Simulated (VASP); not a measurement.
# Sn24O49 (a cell with a defect) in VASP: single point with PBEsol

Aim: the single point of Sn24O49 (a cell with a defect) with PBEsol.

Program: VASP 6.6.1. These are calculated values, not measurements. Logs are shortened: lines on timing, memory, paths and dates and some standing lists are left out, and cuts for length are marked.

## (1) The cell of the first run

The cell holds a defect, 73 atoms: a = 9.538 Å, b = 9.538 Å, c = 9.636 Å, α = 90.00°, β = 90.00°, γ = 90.00°.

## (2) Single point, PBEsol

The input, INCAR:

```
  PREC = Accurate
  ENCUT = 520
  EDIFF = 1E-6
  ISMEAR = -1
  SIGMA = 0.05
  LREAL = Auto
  LASPH = True
  NELM = 120
  ALGO = Normal
  ISIF = 2
  LWAVE = False
  LCHARG = True
  GGA = PS
  LELF = True
  LVHAR = True
  NBANDS = 357
  ISYM = -1
  GGA_COMPAT = False
```

The input, KPOINTS:

```
explicit points
1
Reciprocal
  0.25000000   0.25000000   0.25000000 1
```

The input, POSCAR:

```
Sn24O49
1.0
    9.5380920000      0.0000000000      0.0000000000
    0.0000000000      9.5380920000      0.0000000000
    0.0000000000      0.0000000000      9.6363030000
Sn O
24 49
Direct
    0.0038840000      0.0007250000      0.0013180000
    0.0011970000      0.9980410000      0.3358350000
    0.0052700000      0.9966460000      0.6685780000
    0.0040430000      0.4982360000      0.0023210000
    0.0025710000      0.4997470000      0.3359590000
    0.0059130000      0.4971370000      0.6685670000
    0.5021460000      0.9993340000      0.0011950000
    0.5036720000      0.9978650000      0.3348320000
    0.5047790000      0.9959960000      0.6685940000
    0.5141120000      0.4918380000      0.9930280000
    0.5014910000      0.5004320000      0.6685750000
    0.2551890000      0.2498710000      0.1710820000
    0.2520710000      0.2436230000      0.5040640000
    0.2557170000      0.2493210000      0.8366700000
    0.2461150000      0.7557550000      0.1685810000
    0.2535990000      0.7474560000      0.5012710000
    0.2544630000      0.7483260000      0.8358780000
    0.7536440000      0.2482550000      0.1685720000
    0.7564770000      0.2458980000      0.5030030000
    0.7560130000      0.2454380000      0.8341550000
    0.7520400000      0.7467200000      0.1660760000
    0.7526070000      0.7462090000      0.5004850000
    0.7582860000      0.7498390000      0.8330970000
    0.5100810000      0.4877990000      0.3441110000
    0.3555280000      0.5576050000      0.2146970000
    0.1579370000      0.1535860000      0.0030510000
    0.1544970000      0.1508710000      0.3353660000
    0.1559370000      0.1513840000      0.6715290000
    0.1589290000      0.6508410000      0.0038610000
    0.1404820000      0.6657250000      0.3380800000
    0.1578150000      0.6512310000      0.6686550000
    0.6554440000      0.1535130000      0.0015350000
    0.6558800000      0.1526760000      0.3358620000
    0.6599670000      0.1471220000      0.6681570000
    0.6705240000      0.6438630000      0.9950310000
    0.6549990000      0.6482660000      0.3336630000
    0.6572510000      0.6517210000      0.6685520000
    0.3536490000      0.3469380000      0.0034980000
    0.3580630000      0.3313660000      0.3421260000
    0.3502100000      0.3446580000      0.6686050000
    0.3362190000      0.8613690000      0.9990890000
    0.3510950000      0.8429390000      0.3332780000
    0.3506920000      0.8440940000      0.6684970000
    0.8492500000      0.3460180000      0.0012950000
    0.8484080000      0.3464450000      0.3356120000
    0.8547960000      0.3419370000      0.6690010000
    0.8510690000      0.8473930000      0.0017950000
    0.8483540000      0.8439760000      0.3340970000
    0.8505480000      0.8459650000      0.6656320000
    0.0996480000      0.4006330000      0.1704890000
    0.1027670000      0.4023090000      0.5007110000
    0.1023270000      0.4015420000      0.8367070000
    0.0963270000      0.9056430000      0.1685760000
    0.1029150000      0.9042310000      0.5020100000
    0.0977060000      0.8990240000      0.8351470000
    0.5990580000      0.4028510000      0.1685690000
    0.6046510000      0.3987910000      0.5089760000
    0.6031460000      0.3972840000      0.8281730000
    0.6013470000      0.9023250000      0.1666640000
    0.6003830000      0.8995940000      0.5004500000
    0.5995920000      0.8991290000      0.8364520000
    0.4073390000      0.0955150000      0.1690440000
    0.4055000000      0.0901410000      0.5033220000
    0.4099460000      0.0981170000      0.8335300000
    0.4442850000      0.6463000000      0.1225330000
    0.4070460000      0.5935490000      0.5030220000
    0.4083550000      0.5948610000      0.8341290000
    0.9055480000      0.0963660000      0.1685750000
    0.9075760000      0.0941400000      0.5024410000
    0.9077560000      0.0943230000      0.8347150000
    0.9063800000      0.5945510000      0.1681090000
    0.9037850000      0.5919530000      0.5036210000
    0.9117590000      0.5964040000      0.8338360000
```

Potentials or basis: VASP PAW PBE potentials, release 64 (Sn_d, O).

On the command line:

```console
$ cat potpaw_PBE.64/Sn_d/POTCAR potpaw_PBE.64/O/POTCAR > POTCAR
$ mpirun -np 1 vasp_std > vasp.out
```

OUTCAR:

```text
PREC = Accurate
   ENCUT = 520
   EDIFF = 1E-6
   ISMEAR = -1
   LREAL = Auto
   LASPH = True
   NELM = 120
   ISIF = 2
   GGA = PS
   ISYM = -1

 ion  position               nearest neighbor table
   1  0.004  0.001  0.001-  53 2.05  70 2.05  47 2.06  26 2.07  55 2.08  68 2.08   3 3.21   2 3.22
                            15 3.66  20 3.69  23 3.72  18 3.72  14 3.73  17 3.75  12 3.75
   2  0.001  0.998  0.336-  53 2.05  69 2.05  27 2.06  48 2.07  54 2.08  68 2.08   3 3.21   1 3.22
                            15 3.66  19 3.69  13 3.72  18 3.72  22 3.73  16 3.75  21 3.75
   3  0.005  0.997  0.669-  55 2.05  54 2.05  49 2.06  28 2.06  69 2.07  70 2.07   1 3.21   2 3.21
                            13 3.69  23 3.69  19 3.72  20 3.72  17 3.72  16 3.72
   4  0.004  0.498  0.002-  71 2.06  52 2.07  73 2.07  44 2.07  29 2.07  50 2.08   5 3.22   6 3.22
                            21 3.73  23 3.73  15 3.73  14 3.73  18 3.74  17 3.74  12 3.74  20 3.75
   5  0.003  0.500  0.336-  30 2.06  72 2.07  71 2.07  50 2.07  51 2.07  45 2.07   6 3.21   4 3.22
                            22 3.70  16 3.72  21 3.73  15 3.74  19 3.74  18 3.74  12 3.74
   6  0.006  0.497  0.669-  73 2.06  31 2.06  46 2.07  51 2.07  72 2.07  52 2.07   5 3.21   4 3.22
                            13 3.72  16 3.73  14 3.73  23 3.73  19 3.73  17 3.74  20 3.74  22 3.76
   7  0.502  0.999  0.001-  41 2.06  64 2.07  62 2.07  59 2.07  61 2.07  32 2.07   9 3.21   8 3.22
                            14 3.70  17 3.72  12 3.73  15 3.74  20 3.74  18 3.74  21 3.74
   8  0.504  0.998  0.335-  62 2.06  60 2.07  63 2.07  33 2.07  42 2.07  59 2.08   7 3.22   9 3.22
                            12 3.73  13 3.73  15 3.73  22 3.73  18 3.74  16 3.74  21 3.74  19 3.75
   9  0.505  0.996  0.669-  63 2.06  43 2.06  34 2.07  61 2.07  64 2.07  60 2.07   7 3.21   8 3.22
                            23 3.72  17 3.73  22 3.73  13 3.73  20 3.73  16 3.74  19 3.74  14 3.76
  10  0.514  0.492  0.993-  58 2.01  65 2.04  56 2.06  38 2.06  67 2.08  35 2.08  25 2.69  11 3.13
                            24 3.38  20 3.63  18 3.67  14 3.70  21 3.72  23 3.72
  11  0.501  0.500  0.669-  66 2.04  67 2.04  57 2.07  58 2.07  37 2.07  40 2.07  10 3.13  24 3.13
                            16 3.71  17 3.71  14 3.72  22 3.72
  12  0.255  0.250  0.171-  50 2.07  62 2.07  39 2.07  27 2.08  26 2.08  38 2.08  13 3.21  14 3.22
                            24 3.72   8 3.73   7 3.73   4 3.74   5 3.74   1 3.75
  13  0.252  0.244  0.504-  39 2.04  28 2.05  63 2.07  27 2.07  40 2.08  51 2.08  14 3.21  12 3.21
                             3 3.69   2 3.72  24 3.72   6 3.72   9 3.73   8 3.73
  14  0.256  0.249  0.837-  64 2.06  52 2.06  40 2.06  26 2.07  28 2.08  38 2.08  13 3.21  12 3.22
                            10 3.70   7 3.70  11 3.72   6 3.73   1 3.73   4 3.73   9 3.76
  15  0.246  0.756  0.169-  53 2.02  29 2.05  42 2.05  30 2.10  41 2.10  25 2.20  65 2.20  16 3.21
                            17 3.21   2 3.66   1 3.66   4 3.73   8 3.73   5 3.74   7 3.74
  16  0.254  0.747  0.501-  30 2.06  31 2.07  66 2.07  54 2.07  43 2.07  42 2.08  15 3.21  17 3.22
                            11 3.71   5 3.72   3 3.72   6 3.73   9 3.74   8 3.74   2 3.75
  17  0.254  0.748  0.836-  41 2.06  43 2.07  67 2.07  55 2.07  31 2.07  29 2.08  15 3.21  16 3.22
                            11 3.71   7 3.72   3 3.72   9 3.73   6 3.74   4 3.74   1 3.75
  18  0.754  0.248  0.169-  68 2.05  32 2.07  45 2.07  33 2.07  44 2.07  56 2.09  20 3.22  19 3.22
                            24 3.67  10 3.67   1 3.72   2 3.72   8 3.74   4 3.74   7 3.74   5 3.74
  19  0.756  0.246  0.503-  69 2.04  57 2.06  34 2.07  46 2.07  45 2.07  33 2.07  20 3.19  18 3.22
                            24 3.63   2 3.69   3 3.72   6 3.73   5 3.74   9 3.74   8 3.75
  20  0.756  0.245  0.834-  70 2.04  58 2.06  46 2.07  34 2.07  32 2.07  44 2.07  19 3.19  18 3.22
                            10 3.63   1 3.69   3 3.72   9 3.73   7 3.74   6 3.74   4 3.75
  21  0.752  0.747  0.166-  59 2.07  71 2.07  35 2.07  47 2.08  48 2.08  36 2.08  23 3.21  22 3.22
                            10 3.72   4 3.73   5 3.73   8 3.74   7 3.74   2 3.75
  22  0.753  0.746  0.500-  72 2.06  60 2.06  37 2.06  48 2.07  49 2.08  36 2.08  23 3.21  21 3.22
                            24 3.70   5 3.70  11 3.72   9 3.73   2 3.73   8 3.73   6 3.76
  23  0.758  0.750  0.833-  35 2.04  49 2.05  73 2.07  47 2.07  37 2.08  61 2.08  22 3.21  21 3.21
                             3 3.69   1 3.72  10 3.72   9 3.72   6 3.73   4 3.73
  24  0.510  0.488  0.344-  57 2.01  25 2.04  56 2.06  36 2.06  66 2.08  39 2.08  65 2.69  11 3.13
                            10 3.38  19 3.63  18 3.67  22 3.70  12 3.72  13 3.72
  25  0.356  0.558  0.215-  65 1.49  24 2.04  15 2.20  10 2.69
  26  0.158  0.154  0.003-  14 2.07   1 2.07  12 2.08
  27  0.154  0.151  0.335-   2 2.06  13 2.07  12 2.08
  28  0.156  0.151  0.672-  13 2.05   3 2.06  14 2.08
  29  0.159  0.651  0.004-  15 2.05   4 2.07  17 2.08
  30  0.140  0.666  0.338-   5 2.06  16 2.06  15 2.10
  31  0.158  0.651  0.669-   6 2.06  16 2.07  17 2.07
[... 31 lines left out ...]
  63  0.406  0.090  0.503-   9 2.06  13 2.07   8 2.07
  64  0.410  0.098  0.834-  14 2.06   7 2.07   9 2.07
  65  0.444  0.646  0.123-  25 1.49  10 2.04  15 2.20  24 2.69
  66  0.407  0.594  0.503-  11 2.04  16 2.07  24 2.08
[... 197 lines left out ...]
   ISTART =      0    job   : 0-new  1-cont  2-samecut
   ICHARG =      2    charge: 1-file 2-atom 10-const
   ISPIN  =      1    spin polarized calculation?
   LNONCOLLINEAR =      F non collinear calculations
   LSORBIT =      F    spin-orbit coupling
   LASPH  =      T    aspherical Exc in radial PAW
   ENCUT  =  520.0 eV  38.22 Ry    6.18 a.u.  17.73 17.73 17.92*2*pi/ulx,y,z
   NELM   =    120;   NELMIN=  2; NELMDL= -5     # of ELM steps
   EDIFF  = 0.1E-05   stopping-criterion for ELM
   LREAL  =      T    real-space projection
   EDIFFG = 0.1E-04   stopping-criterion for IOM
   NSW    =      0    number of steps for IOM
   IBRION =     -1    ionic relax: 0-MD 1-quasi-New 2-CG
   NFREE  =      0    steps in history (QN), initial steepest desc. (CG)
   ISIF   =      2    stress and relaxation
   ISYM   =     -1    0-nonsym 1-usesym 2-fastsym
   POTIM  = 0.5000    time-step for ionic-motion
   TEBEG  =    0.0;   TEEND  =   0.0 temperature during run
   PSTRESS=    0.0 pullay stress
   NELECT =     630.0000    total number of electrons
   NUPDOWN=      -1.0000    fix difference up-down
   EMIN   =  10.00;   EMAX   =-10.00  energy-range for DOS
   EFERMI =   0.00;   METHOD = LEGACY
   ISMEAR =    -1;   SIGMA  =   0.05  broadening in eV -4-tet -1-fermi 0-gaus
   EFERMI_NEDOS =   21; number of points for ismear=-14 and -15
   IALGO  =     38    algorithm
   IMIX   =      4    mixing-type and parameters
     AMIX     =   0.40;   BMIX     =  1.00
     AMIX_MAG =   1.60;   BMIX_MAG =  1.00
  volume/ion in A,a.u.               =      12.01        81.04
  Fermi-wavevector in a.u.,A,eV,Ry     =   1.466371  2.771039 29.255844  2.150244
  Thomas-Fermi vector in A             =   2.582116
   LORBIT       =      0    0 simple, 1 ext, 2 COOP (PROOUT), +10 PAW based schemes
   GGA     = PS    functional components
   LHFCALC =     F    Hartree Fock is set to
   AEXX    =    0.0000 exact exchange contribution
   IVDW    =     0    specifies the selected vdW correction
   LEPSILON=     F    determine dielectric tensor
   LRPA    =     F    only Hartree local field effects (RPA)
 non-spin polarized calculation
  energy-cutoff  :      520.00
  volume of cell :      876.66
 maximum number of plane-waves:     23594
 NGX is ok and might be reduce to    70

 number of electron     630.0000012 magnetization

 Free energy of the ion-electron system (eV)
  ---------------------------------------------------
  ext. energy  EPLUGINS =         0.00000000
  ---------------------------------------------------
  free energy    TOTEN  =      -478.96140737 eV

  energy without entropy =     -478.96140736  energy(sigma->0) =     -478.96140736

 E-fermi :   6.8778     XC(G=0): -11.4822

 val. band max:        5.8181145527   @ k =   0.2500   0.2500   0.2500
 cond. band min:       7.9198095710   @ k =   0.2500   0.2500   0.2500
 fundamental gap:      2.1016950183
 Fermi energy:         6.8778191225

 k-point     1 :       0.2500    0.2500    0.2500
  band No.  band energies     occupation
      1     -16.1077      2.00000
      2     -15.0948      2.00000
      3     -15.0529      2.00000
      4     -15.0208      2.00000
      5     -14.9930      2.00000
      6     -14.9852      2.00000
[... 319 lines left out ...]
    326      10.6868      0.00000
    327      10.8392      0.00000
 [bands above 327 left out]

------------------------ aborting loop because EDIFF is reached ----------------------------------------

  FORCE on cell =-STRESS in cart. coord.  units (eV):
  Direction    XX          YY          ZZ          XY          YZ          ZX
  --------------------------------------------------------------------------------------
  -------------------------------------------------------------------------------------
  Total        9.0101490      9.0075300     15.8775307     -4.4405320     -2.7188345     -2.7370977
  in kB       16.4667956     16.4620090     29.0175059     -8.1154410     -4.9688959     -5.0022734
  external PRESSURE =      20.6487702 kB  Pullay stress =       0.0000000 kB

 VOLUME and BASIS-vectors are now :
 -----------------------------------------------------------------------------
  energy-cutoff  :      520.00
  volume of cell :      876.66
      direct lattice vectors                 reciprocal lattice vectors
     9.538092000  0.000000000  0.000000000     0.104842771  0.000000000  0.000000000
     0.000000000  9.538092000  0.000000000     0.000000000  0.104842771  0.000000000
     0.000000000  0.000000000  9.636303000     0.000000000  0.000000000  0.103774238

 POSITION                                       TOTAL-FORCE (eV/Angst)
 -----------------------------------------------------------------------------------
      0.03705      0.00692      0.01270         0.009155     -0.004880      0.006157
      0.01142      9.51941      3.23621         0.001323     -0.009722     -0.002745
      0.05027      9.50610      6.44262        -0.001312      0.002426      0.000285
      0.03856      4.75222      0.02237         0.010087     -0.003312      0.004822
      0.02452      4.76663      3.23740         0.004853      0.002405      0.000289
      0.05640      4.74174      6.44251         0.002301     -0.003163     -0.002555
[... 65 lines left out ...]
      8.62038      5.64610      4.85304        -0.014160      0.009620      0.004007
      8.69644      5.68856      8.03510        -0.009305      0.012803      0.000531
 -----------------------------------------------------------------------------------
    total drift:                                0.071980     -0.036947      0.085725

  FREE ENERGIE OF THE ION-ELECTRON SYSTEM (eV)
  ---------------------------------------------------
  free  energy   TOTEN  =      -478.9614073661 eV

  energy  without entropy=     -478.9614073623  energy(sigma->0) =     -478.96140736
```

It took 16 min on 1 thread of Intel Xeon 8259CL, shared host; peak memory 0.83 GiB.

What came out:

* Free energy: -478.9614 eV
* Pressure: 2.1 GPa
* Largest force: 0.230 eV/Å
* Band gap on the k mesh: 2.10 eV

Forces in eV/Å, atoms in the order of the input:
```
Sn   0.009 -0.005  0.006
Sn   0.001 -0.010 -0.003
Sn  -0.001  0.002  0.000
Sn   0.010 -0.003  0.005
Sn   0.005  0.002  0.000
Sn   0.002 -0.003 -0.003
Sn   0.008 -0.003  0.003
Sn   0.008 -0.012 -0.007
Sn   0.001 -0.001 -0.004
Sn   0.002 -0.006 -0.006
Sn   0.008  0.001  0.001
Sn   0.003  0.003  0.006
Sn   0.012 -0.006  0.001
Sn   0.000 -0.001  0.000
Sn  -0.006  0.020  0.002
Sn   0.012 -0.003  0.009
Sn   0.005 -0.013  0.009
Sn   0.002 -0.004  0.008
Sn   0.001  0.003 -0.003
Sn   0.006  0.002  0.006
Sn  -0.004 -0.004 -0.007
Sn   0.005 -0.004  0.002
Sn  -0.007 -0.006 -0.003
Sn   0.005 -0.005  0.006
O   -0.147 -0.125  0.114
O   -0.012 -0.008  0.000
O   -0.014 -0.008 -0.001
O   -0.010 -0.008  0.003
O   -0.007 -0.013 -0.003
O   -0.009 -0.007 -0.004
O   -0.012 -0.010  0.002
O   -0.016 -0.008 -0.001
O   -0.011 -0.008 -0.001
O   -0.013 -0.010  0.003
O   -0.014 -0.015  0.004
O   -0.012 -0.009 -0.007
O   -0.010 -0.009  0.003
O    0.008  0.012  0.008
O    0.013  0.009 -0.009
O    0.009  0.009 -0.002
O    0.001  0.014  0.004
O    0.014  0.010  0.002
O    0.010  0.009 -0.001
O    0.006  0.011 -0.005
O    0.012  0.013 -0.003
O    0.013  0.013 -0.003
O    0.007  0.016 -0.001
O    0.008  0.013 -0.003
O    0.004  0.011 -0.003
O    0.010 -0.014 -0.003
O    0.009 -0.012  0.000
O    0.010 -0.012  0.001
O    0.002 -0.005 -0.001
O    0.010 -0.010  0.000
O    0.010 -0.012  0.002
O    0.006 -0.007 -0.002
O    0.017 -0.011  0.009
O    0.013 -0.016 -0.011
O    0.010 -0.013  0.000
O    0.010 -0.010  0.000
O    0.012 -0.012  0.002
O   -0.011  0.013 -0.002
O   -0.015  0.011  0.002
O   -0.009  0.012 -0.002
O    0.122  0.151 -0.123
O   -0.021  0.021 -0.007
O   -0.022  0.017  0.006
O   -0.011  0.009 -0.001
O   -0.011  0.009  0.003
O   -0.010  0.009 -0.003
O   -0.013  0.010  0.003
O   -0.014  0.010  0.004
O   -0.009  0.013  0.001
```

Caveat: the PAW data sets were made with another functional, which shifts forces and pressure a little; spin-orbit coupling is left out, which moves the levels of the heavy elements.
